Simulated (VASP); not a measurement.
Sc7As, 8 atoms in the cell. The typed cell holds 8 atoms: a = 3.379 Å, b = 3.382 Å, c = 19.392 Å, α = 90.02°, β = 90.01°, γ = 120.01°. 

```yaml
Program: VASP 6.6.1
Task: single point
Functional: PBE
Potentials_or_basis: VASP PAW PBE potentials, release 64 (Sc_sv, As)
Cutoff: 520 eV
k_mesh: 6 × 6 × 1
Occupations: gaussian, width 0.2 eV
Spin: no spin polarisation
Dipole_correction: no
Further_INCAR_settings: ALGO = Fast; EDIFF = 1e-06; NBANDS = 51
```

Potentials or basis: VASP PAW PBE potentials, release 64 (Sc_sv, As).

The run is started by

```console
$ cat potpaw_PBE.64/Sc_sv/POTCAR potpaw_PBE.64/As/POTCAR > POTCAR
$ mpirun -np 1 vasp_std > vasp.out
```

Hardware: 1 thread of Intel(R) Xeon(R) 6975P-C (Granite Rapids) (shared host).

Question: Estimate the wall time of this run.

Answer: It took 4 min on 1 thread of Intel(R) Xeon(R) 6975P-C (Granite Rapids), on a shared host, peak memory 0.4 GiB. Counts: scf iterations 25, k points 20.
